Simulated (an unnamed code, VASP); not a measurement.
**Two plane-wave programs on Al3Ni5**

```
Al Ni
1.0
     3.29333   -3.69194    0.00000
     3.29333    3.69194    0.00000
     0.00000    0.00000    3.72036
Al Ni
3 5
Direct
  0.50000 0.50000 0.00000
  0.77969 0.22031 0.50000
  0.22031 0.77969 0.50000
  0.00000 0.00000 0.00000
  0.00000 0.50000 0.00000
  0.50000 0.00000 0.00000
  0.27624 0.27624 0.50000
  0.72376 0.72376 0.50000
```

Alike in both runs: functional PBEsol; k mesh 8 × 8 × 10; occupations gaussian, width 0.1 eV; no spin polarisation.

The unnamed code relaxed the structure, and its values are those at the end. VASP's run is a single point on that final structure, the one shown.

|  | VASP | unnamed code |
| --- | --- | --- |
| version | VASP 6.6.1 | unnamed code |
| potentials or method | VASP PAW PBE potentials, release 64 (Al, Ni), cutoff 520 eV | scalar-relativistic, plane waves, PAW |
| valence electrons in the cell | 59 | 99 |

|  | VASP | unnamed code | unnamed code less VASP |
| --- | --- | --- | --- |
| gap on the k mesh at the Fermi level (eV) | none | none | - |
| pressure (GPa) | 0.2 | 0.0 | -0.18 |

VASP's potentials were made for PBE, not for PBEsol. A gap of «none» marks a metal or a gap that the smearing closes. VASP's potentials hold 59 valence electrons a cell and the unnamed code's 99, so a difference there can come from the potentials and not from the codes.

Run times:

- unnamed code: 230 s of wall time on 2 threads of an Intel Xeon at 2.5 GHz (Skylake/Cascade Lake), started by `dft run input.yaml --threads 2 --pin off --max-ram 5120MiB --backend cpu --events-out ev --progress --plain --runs-dir out`.

Each run was timed once on a shared host, so it is rough. The unnamed code's time covers its whole relaxation, of 6 steps. The unnamed code was a development build.
